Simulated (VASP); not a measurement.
# ScAl3N4 (Cm) in VASP: further runs

The runs below take ScAl3N4 through single point, with PBEsol.

Program: VASP 6.6.1. These are calculated values, not measurements. Logs are shortened: lines on timing, memory, paths and dates and some standing lists are left out, and cuts for length are marked.

## 1. The cell of the first run

Symmetry: Cm, No. 8, monoclinic system. Conventional cell: a = 11.524 Å, b = 3.209 Å, c = 5.606 Å, α = 90.00°, β = 119.06°, γ = 90.00°. Sc (site symmetry m) has 4 N at 2.01 to 2.07 Å within 2.7 Å. Within 2.5 Å of Al (site symmetry m) lie 4 N at 1.86 to 1.96 Å. Al (site symmetry m) has 4 N at 1.88 to 1.95 Å within 2.5 Å. Within 2.5 Å of Al (site symmetry m) lie 4 N at 1.91 to 1.96 Å. N (site symmetry m) has 3 Al at 1.92 Å and 1 Sc at 2.07 Å within 2.5 Å. Within 2.6 Å of N (site symmetry m) lie 4 Al at 1.95 to 1.96 Å. Within 2.5 Å of N (site symmetry m) lie 2 Al at 1.86 to 1.88 Å and 2 Sc at 2.01 Å. N (site symmetry m) has 3 Al at 1.90 to 1.91 Å and 1 Sc at 2.06 Å within 2.5 Å.

## 2. Single point, PBEsol

The input, INCAR:

```
SYSTEM = ScAl3N4
  PREC = Accurate
  ENCUT = 520
  EDIFF = 1E-7
  ISMEAR = 0
  SIGMA = 0.1
  LREAL = .False.
  LASPH = .True.
  NELM = 80
  ALGO = Normal
  ISIF = 2
  LWAVE = .False.
  LCHARG = .True.
  GGA = PS
  LELF = .True.
  LVHAR = .True.
  NBANDS = 30
```

The input, KPOINTS:

```
Automatic mesh
0
Gamma
  6 6 6
  0 0 0
```

The input, POSCAR:

```
ScAl3N4
1.0
   -3.2093138032      0.0000000000      0.0000000000
    0.0000000000      5.6061117837     -0.0022854099
    1.6046569016     -2.8009827712     -5.0352850055
Sc Al N
1 3 4
Direct
    0.0059270988      0.3364758500      0.0118541976
    0.5000611080      0.8364334066      0.0001222160
    0.7538711306      0.4169486235      0.5077422612
    0.2462543450      0.9171216428      0.4925086900
    0.8003799057      0.1309301442      0.6007598115
    0.3054791675      0.6425194842      0.6109583349
    0.5672647508      0.2131272705      0.1345295016
    0.0567624936      0.7424435781      0.1135249872
```

Potentials or basis: VASP PAW PBE potentials, release 64 (Sc_sv, Al, N).

Launch:

```bash
$ cat potpaw_PBE.64/Sc_sv/POTCAR potpaw_PBE.64/Al/POTCAR potpaw_PBE.64/N/POTCAR > POTCAR
$ mpirun -np 1 vasp_std > vasp.out
```

OUTCAR:

```text
SYSTEM = ScAl3N4
   PREC = Accurate
   ENCUT = 520
   EDIFF = 1E-7
   ISMEAR = 0
   LREAL = .False.
   LASPH = .True.
   NELM = 80
   ISIF = 2
   GGA = PS

 ion  position               nearest neighbor table
   1  0.006  0.336  0.012-   7 2.01   7 2.01   8 2.06   5 2.07   4 3.08   3 3.11   3 3.11   3 3.15
                             4 3.20   4 3.20   2 3.20   2 3.20   2 3.26   2 3.26
   2  0.500  0.836  0.000-   7 1.86   8 1.90   8 1.90   6 1.96   4 3.10   4 3.10   3 3.11   3 3.11
                             3 3.15   4 3.17   1 3.20   1 3.20   1 3.26   1 3.26
   3  0.754  0.417  0.508-   7 1.88   5 1.92   6 1.95   6 1.95   2 3.11   2 3.11   1 3.11   1 3.11
                             2 3.15   1 3.15   4 3.19   4 3.19   4 3.27   4 3.27
   4  0.246  0.917  0.493-   8 1.91   5 1.92   5 1.92   6 1.96   1 3.08   2 3.10   2 3.10   2 3.17
                             3 3.19   3 3.19   1 3.20   1 3.20   3 3.27   3 3.27
   5  0.800  0.131  0.601-   4 1.92   4 1.92   3 1.92   1 2.07
   6  0.305  0.643  0.611-   3 1.95   3 1.95   2 1.96   4 1.96
   7  0.567  0.213  0.135-   2 1.86   3 1.88   1 2.01   1 2.01
   8  0.057  0.742  0.114-   2 1.90   2 1.90   4 1.91   1 2.06

  LATTYP: Found a base centered monoclinic cell.
 ALAT       =    11.5238187371
 B/A-ratio  =     0.2784939503
 C/A-ratio  =     0.4864804261
 COS(beta)  =    -0.4857642936

  Lattice vectors:

 A1 = (   1.6046569016,  -2.8009827712,  -5.0352850055)
 A2 = (  -1.6046569016,  -2.8009827712,  -5.0352850055)
 A3 = (   0.0000000000,   5.6061117837,  -0.0022854099)

Analysis of symmetry for initial positions (statically):
=====================================================================
 Subroutine PRICEL returns:
 Original cell was already a primitive cell.

 Routine SETGRP: Setting up the symmetry group for a
 base centered monoclinic supercell.

 Subroutine GETGRP returns: Found  2 space group operations
 (whereof  2 operations were pure point group operations)
 out of a pool of  4 trial point group operations.

The static configuration has the point symmetry C_1h.

Analysis of symmetry for dynamics (positions and initial velocities):
=====================================================================
 Subroutine PRICEL returns:
 Original cell was already a primitive cell.

 Routine SETGRP: Setting up the symmetry group for a
 base centered monoclinic supercell.

 Subroutine GETGRP returns: Found  2 space group operations
 (whereof  2 operations were pure point group operations)
 out of a pool of  4 trial point group operations.

The dynamic configuration has the point symmetry C_1h.

 Subroutine INISYM returns: Found  2 space group operations
 (whereof  2 operations are pure point group operations),
[... 118 lines left out ...]
   PSTRESS=    0.0 pullay stress
   NELECT =      40.0000    total number of electrons
   NUPDOWN=      -1.0000    fix difference up-down
   EMIN   =  10.00;   EMAX   =-10.00  energy-range for DOS
   EFERMI =   0.00;   METHOD = LEGACY
   ISMEAR =     0;   SIGMA  =   0.10  broadening in eV -4-tet -1-fermi 0-gaus
   EFERMI_NEDOS =   21; number of points for ismear=-14 and -15
   IALGO  =     38    algorithm
   IMIX   =      4    mixing-type and parameters
     AMIX     =   0.40;   BMIX     =  1.00
     AMIX_MAG =   1.60;   BMIX_MAG =  1.00
  volume/ion in A,a.u.               =      11.33        76.44
  Fermi-wavevector in a.u.,A,eV,Ry     =   1.246511  2.355564 21.140581  1.553789
  Thomas-Fermi vector in A             =   2.380685
   LORBIT       =      0    0 simple, 1 ext, 2 COOP (PROOUT), +10 PAW based schemes
   GGA     = PS    functional components
   LHFCALC =     F    Hartree Fock is set to
   AEXX    =    0.0000 exact exchange contribution
   IVDW    =     0    specifies the selected vdW correction
   LEPSILON=     F    determine dielectric tensor
   LRPA    =     F    only Hartree local field effects (RPA)
 non-spin polarized calculation
 Gauss-broadening in eV      SIGMA  =   0.10
  energy-cutoff  :      520.00
  volume of cell :       90.61
 maximum number of plane-waves:      2462
   NGX = 11   NGY = 21   NGZ = 23

 number of electron      39.9999999 magnetization

 Free energy of the ion-electron system (eV)
  ---------------------------------------------------
  ext. energy  EPLUGINS =         0.00000000
  ---------------------------------------------------
  free energy    TOTEN  =       -65.04467448 eV

  energy without entropy =      -65.04467448  energy(sigma->0) =      -65.04467448

 E-fermi :   5.4629     XC(G=0): -11.0280

 val. band max:        5.0041386564   @ k =   0.5000   0.5000   0.1667
 cond. band min:       8.6356195861   @ k =   0.0000   0.0000   0.0000
 fundamental gap:      3.6314809298
 Fermi energy:         5.4628889861

 k-point     1 :       0.0000    0.0000    0.0000
  band No.  band energies     occupation
      1     -41.3264      2.00000
      2     -20.2574      2.00000
      3     -20.2500      2.00000
      4     -20.0663      2.00000
      5      -9.3734      2.00000
      6      -7.5184      2.00000
[... 781 lines left out ...]
     29      13.7116      0.00000
     30      14.2771      0.00000

 [... further k-points ...]

------------------------ aborting loop because EDIFF is reached ----------------------------------------

  FORCE on cell =-STRESS in cart. coord.  units (eV):
  Direction    XX          YY          ZZ          XY          YZ          ZX
  --------------------------------------------------------------------------------------
  -------------------------------------------------------------------------------------
  Total        0.0977695      0.1039992      0.1866288      0.0000000      0.0052209      0.0000000
  in kB        1.7286913      1.8388404      3.2998396      0.0000000      0.0923131      0.0000000
  external PRESSURE =       2.2891238 kB  Pullay stress =       0.0000000 kB

 VOLUME and BASIS-vectors are now :
 -----------------------------------------------------------------------------
  energy-cutoff  :      520.00
  volume of cell :       90.61
      direct lattice vectors                 reciprocal lattice vectors
    -3.209313803  0.000000000  0.000000000    -0.311593089 -0.000040472 -0.099276732
     0.000000000  5.606111784 -0.002285410     0.000000000  0.178336308 -0.099203308
     1.604656902 -2.800982771 -5.035285005     0.000000000 -0.000080943 -0.198553464

 POSITION                                       TOTAL-FORCE (eV/Angst)
 -----------------------------------------------------------------------------------
      0.00000      1.85312     -0.06046         0.000000     -0.002981     -0.007715
     -1.60466      4.68880     -0.00253         0.000000      0.008684      0.011325
     -1.60466      0.91528     -2.55758        -0.000000      0.014896      0.003263
      0.00000      3.76198     -2.48202         0.000000     -0.010448      0.006164
     -1.60466     -0.94871     -3.02530         0.000000      0.002026      0.044513
     -0.00000      1.89075     -3.07782         0.000000     -0.007068     -0.007801
     -1.60466      0.81800     -0.67788        -0.000000     -0.059547     -0.032795
      0.00000      3.84424     -0.57333         0.000000      0.054438     -0.016955
 -----------------------------------------------------------------------------------
    total drift:                               -0.000006      0.000076     -0.000205

  FREE ENERGIE OF THE ION-ELECTRON SYSTEM (eV)
  ---------------------------------------------------
  free  energy   TOTEN  =       -65.0446744841 eV

  energy  without entropy=      -65.0446744841  energy(sigma->0) =      -65.04467448
```

OSZICAR:

```text
N       E                     dE             d eps       ncg     rms          rms(c)
DAV:   1     0.389477229434E+03    0.38948E+03   -0.18527E+04  4088   0.129E+03
DAV:   2    -0.257268958372E+02   -0.41520E+03   -0.39810E+03  4550   0.386E+02
DAV:   3    -0.747024861992E+02   -0.48976E+02   -0.47946E+02  5856   0.127E+02
DAV:   4    -0.766119473948E+02   -0.19095E+01   -0.19036E+01  6078   0.287E+01
DAV:   5    -0.766414420550E+02   -0.29495E-01   -0.29482E-01  5306   0.353E+00    0.226E+01
DAV:   6    -0.650312520498E+02    0.11610E+02   -0.47287E+01  6496   0.459E+01    0.881E+00
DAV:   7    -0.651423306471E+02   -0.11108E+00   -0.33404E+00  6036   0.122E+01    0.628E+00
DAV:   8    -0.650523166220E+02    0.90014E-01   -0.25101E-01  6088   0.425E+00    0.134E+00
DAV:   9    -0.650460024470E+02    0.63142E-02   -0.15922E-02  5638   0.101E+00    0.455E-01
DAV:  10    -0.650445684145E+02    0.14340E-02   -0.12658E-02  6008   0.772E-01    0.196E-01
DAV:  11    -0.650446880978E+02   -0.11968E-03   -0.85468E-04  6102   0.251E-01    0.760E-02
DAV:  12    -0.650446743294E+02    0.13768E-04   -0.16212E-04  5984   0.129E-01    0.246E-02
DAV:  13    -0.650446755316E+02   -0.12023E-05   -0.22193E-05  5394   0.317E-02    0.133E-02
DAV:  14    -0.650446746764E+02    0.85526E-06   -0.58028E-06  6032   0.251E-02    0.658E-03
DAV:  15    -0.650446744877E+02    0.18864E-06   -0.11384E-06  5448   0.719E-03    0.234E-03
DAV:  16    -0.650446744841E+02    0.36721E-08   -0.28723E-07  4462   0.377E-03
   1 F= -.65044674E+02 E0= -.65044674E+02  d E =-.948625E-12
```

Wall time 3.2 min (1 thread of Intel Xeon Platinum 8559C (Emerald Rapids), shared host); peak memory 0.31 GiB.

Results:

```
Free energy            : -65.0447 eV
Pressure               : 0.2 GPa
Largest force          : 0.068 eV/Å
Band gap on the k mesh : 3.63 eV (least direct gap 3.74 eV)
```

Forces in eV/Å, atoms in the order of the input:
```
Sc   0.000 -0.003 -0.008
Al   0.000  0.009  0.011
Al   0.000  0.015  0.003
Al   0.000 -0.010  0.006
N    0.000  0.002  0.045
N    0.000 -0.007 -0.008
N    0.000 -0.060 -0.033
N    0.000  0.054 -0.017
```

Caveat: the PAW data sets were made with another functional, which shifts forces and pressure a little. A k mesh can miss the band edges.

## 3. Single point, PBEsol

This run uses another cell than the first one, of 11.37 Å³/atom.

The input, INCAR:

```
SYSTEM = ScAl3N4
PREC     = Accurate       ! precision mode
ENCUT    = 520            ! plane-wave cutoff, eV
EDIFF    = 1E-6           ! SCF threshold, eV
ISMEAR   = 0              ! smearing method
SIGMA    = 0.1            ! smearing width, eV
LREAL    = .FALSE.        ! projectors in reciprocal space
LASPH    = .TRUE.         ! aspherical terms in the spheres
NELM     = 100            ! most SCF steps
ALGO     = Normal         ! electronic algorithm
ISIF     = 2              ! what is computed and relaxed
LWAVE    = .FALSE.        ! write WAVECAR
LCHARG   = .FALSE.        ! write CHGCAR
GGA      = PS             ! functional
NBANDS   = 30             ! bands
```

The input, KPOINTS:

```
Automatic mesh
0
G
  6 6 6
  0 0 0
```

The input, POSCAR:

```
ScAl3N4
1.0
   -3.2215000000      0.0000000000      0.0000000000
    0.0000000000      5.5798016766      0.0000000000
    1.6107500000     -2.7899008383     -5.0615000000
Sc Al N
1 3 4
Direct
    0.0000000000      0.3333333300      0.0000000000
    0.5000000000      0.8333333300      0.0000000000
    0.7500000000      0.4166666700      0.5000000000
    0.2500000000      0.9166666700      0.5000000000
    0.8090000000      0.1423333300      0.6180000000
    0.3090000000      0.6423333300      0.6180000000
    0.5590000000      0.2256666700      0.1180000000
    0.0590000000      0.7256666700      0.1180000000
```

Potentials or basis: VASP PAW PBE potentials, release 64 (Sc_sv, Al, N).

Launch:

```bash
$ cat potpaw_PBE.64/Sc_sv/POTCAR potpaw_PBE.64/Al/POTCAR potpaw_PBE.64/N/POTCAR > POTCAR
$ mpirun -np 1 vasp_std > vasp.out
```

Run time: 3.1 min. Hardware: 1 thread of Intel Xeon Platinum 8559C (Emerald Rapids), shared host; peak memory 0.31 GiB.

It converged, with:

| Property | Result |
| --- | --- |
| Free energy | -64.5081 eV |
| Pressure | 2.1 GPa |
| Largest force | 3.171 eV/Å |
| Band gap on the k mesh | 3.66 eV (least direct gap 3.92 eV) |

Forces on the atoms (eV/Å):
```
Sc   0.000 -0.302 -0.996
Al   0.000  0.225 -0.521
Al   0.000 -0.166  0.142
Al   0.000  0.183  0.155
N    0.000 -0.029  3.171
N    0.000  0.028  0.200
N    0.000 -2.772 -1.513
N    0.000  2.833 -0.637
```

Stress tensor (GPa, compression positive):
```
 0.78  0.00  0.00
 0.00  1.30 -0.09
 0.00 -0.09  4.21
```

Levels at points of the mesh, in eV from the valence-band top:
| k point | band 17 | band 18 | band 19 | band 20 | band 21 | band 22 | band 23 | band 24 |
| --- | --- | --- | --- | --- | --- | --- | --- | --- |
| (0.00, 0.00, 0.00) | -0.54 | -0.45 | -0.31 | -0.25 | 3.66 | 4.78 | 5.05 | 5.60 |
| (0.50, 0.00, 0.00) | -1.17 | -0.92 | -0.32 | -0.18 | 4.78 | 5.14 | 5.66 | 6.26 |
| (0.00, 0.50, 0.00) | -0.72 | -0.68 | -0.34 | -0.18 | 5.01 | 5.74 | 5.87 | 6.41 |
| (0.00, 0.50, 0.50) | -1.01 | -0.82 | -0.03 | 0.00 | 5.12 | 5.52 | 6.18 | 6.28 |
| (0.50, 0.50, 0.00) | -1.43 | -0.83 | -0.25 | -0.01 | 4.56 | 4.94 | 5.06 | 5.35 |
| (0.00, 0.00, 0.50) | -0.73 | -0.66 | -0.40 | -0.26 | 4.80 | 5.04 | 5.59 | 6.19 |

Caveat: the PAW data sets were made with another functional, which shifts forces and pressure a little.
